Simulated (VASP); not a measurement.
The system is TaAl2F.

```
CELL_PARAMETERS angstrom
3.86779 0.00000 0.00000
-1.93390 3.34960 0.00000
0.00000 0.00000 4.61187
ATOMIC_POSITIONS crystal
Ta 0.00000 0.00000 0.00000
Al 0.33333 0.66667 0.00000
Al 0.66667 0.33333 0.00000
F 0.00000 0.00000 0.50000
```

The cell was generated, and may not be a known phase.

```yaml
Program: VASP 6.6.1
Task: relaxation of cell and atoms
Functional: PBE
Potentials_or_basis: VASP PAW PBE potentials, release 64 (Ta_pv, Al, F)
Cutoff: 600 eV
k_mesh: 6 × 6 × 4
Occupations: gaussian, width 0.2 eV
Spin: no spin polarisation
```

At the start: pressure 70.0 GPa; volume 14.94 Å³/atom.

Question: How do energy, volume and symmetry change on relaxing?

Answer: Over 7 steps the energy falls by 1919.4 meV/atom and the volume is 19.98 Å³/atom (+33.8 %); space group P6/mmm (No. 191, to 0.1 Å) before and after.

The path:
```tsv
step	energy change (eV)	largest force (eV/Å)	pressure (GPa)	volume (Å³)
1	0.0000	0.0000	69.96	59.75
2	-2.8798	0.0000	-20.53	127.19
3	-7.3226	0.0000	-7.17	89.47
4	-7.3543	0.0000	-5.49	87.76
5	-7.3591	0.0000	-4.36	86.70
6	-7.6667	0.0000	-0.80	80.96
7	-7.6774	0.0000	0.24	79.93
```

Final structure:
```
Ta Al F
1.0
     4.72208    0.00000    0.00000
    -2.36104    4.08944    0.00000
     0.00000    0.00000    4.13898
Ta Al F
1 2 1
Direct
  0.00000 0.00000 0.00000
  0.33333 0.66667 0.00000
  0.66667 0.33333 0.00000
  0.00000 0.00000 0.50000
```

Caveat: the volume moved by over 15 % at a fixed basis, so the end points are rough.

Time and hardware: the PBE cell relaxation behind this (4 atoms in its input) took 2 min of wall time on one MPI rank of Intel Xeon (Emerald Rapids). Launch command: `mpirun -np 1 vasp_std > vasp.out`. The host was shared, so the time is rough.
